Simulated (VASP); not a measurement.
Runs of VASP 6.6.1 on NaF. The structure is that of space group P6_3/mmc (No. 194), or close to it. The cells are those of the table. 

```tsv
task	level	potentials or basis	cell	k mesh	cutoff (eV)	gap on the mesh (eV)	pressure (GPa)	relaxed volume (Å³/atom)
single point	PBEsol	VASP PAW PBE potentials, release 64 (Na_pv, F)	a = 3.893, b = 3.893, c = 4.584 Å, angles 90.0, 90.0, 120.0°, 4 atoms	6 × 6 × 6	520	5.55	0.0	-
relaxation of cell and atoms	PBE	VASP PAW PBE potentials, release 64 (Na_pv, F)	relaxed from a = 3.384, b = 3.384, c = 4.230 Å, angles 90.0, 90.0, 120.0°, 4 atoms	12 × 12 × 6	600	5.57	0.0	(a)
relaxation of cell and atoms	PBEsol	VASP PAW PBE potentials, release 64 (Na_pv, F)	relaxed from a = 3.941, b = 3.941, c = 4.656 Å, angles 90.0, 90.0, 120.0°, 4 atoms	6 × 6 × 6	600	(b)	0.0	15.00
single point	LDA	VASP PAW LDA potentials, release 64 (Na_pv, F)	a = 3.793, b = 3.793, c = 4.460 Å, angles 90.0, 90.0, 120.0°, 4 atoms	6 × 6 × 6	520	5.55	0.0	-
single point	PBE	VASP PAW PBE potentials, release 64 (Na_pv, F)	a = 3.941, b = 3.941, c = 4.656 Å, angles 90.0, 90.0, 120.0°, 4 atoms	12 × 12 × 6	520	(c)	0.0	-
relaxation of cell and atoms	LDA	VASP PAW LDA potentials, release 64 (Na_pv, F)	relaxed from a = 3.941, b = 3.941, c = 4.656 Å, angles 90.0, 90.0, 120.0°, 4 atoms	6 × 6 × 6	600	5.57	0.0	13.84
single point	r2SCAN	VASP PAW PBE potentials, release 64 (Na_pv, F)	a = 3.868, b = 3.868, c = 4.551 Å, angles 90.0, 90.0, 120.0°, 4 atoms	6 × 6 × 6	520	6.35	-0.5	-
relaxation of cell and atoms	r2SCAN	VASP PAW PBE potentials, release 64 (Na_pv, F)	relaxed from a = 3.941, b = 3.941, c = 4.656 Å, angles 90.0, 90.0, 120.0°, 4 atoms	6 × 6 × 6	600	6.40	0.0	14.51
```

Alike in all rows: no spin polarisation; smearing fermi-dirac 0.02 eV.

**Question.** Fill in the values left out.

**Answer.** (a) 15.26; (b) 5.56; (c) 5.49.

Caveats: the PAW data sets were made with another functional, which shifts forces and pressure a little (at least some runs); the volume moved by over 15 % at a fixed basis, so the end points are rough (at least some runs).

A k mesh can miss the band edges.

Time and hardware: 8 timed runs behind this (inputs of 4 atoms) took 18 s to 8.1 min of wall time each (median 1.7 min), on one MPI rank of Intel Xeon Platinum 8488C (Sapphire Rapids). For example: LDA single point, 18 s; PBEsol single point, 24 s; LDA cell relaxation, 98 s; r2SCAN single point, 1.7 min; PBE cell relaxation, 4.2 min; r2SCAN cell relaxation, 8.1 min. Launch command: `mpirun -np 1 vasp_std > vasp.out`. Each time covers all that its run computed. The hosts were shared with other jobs, which can slow a run.
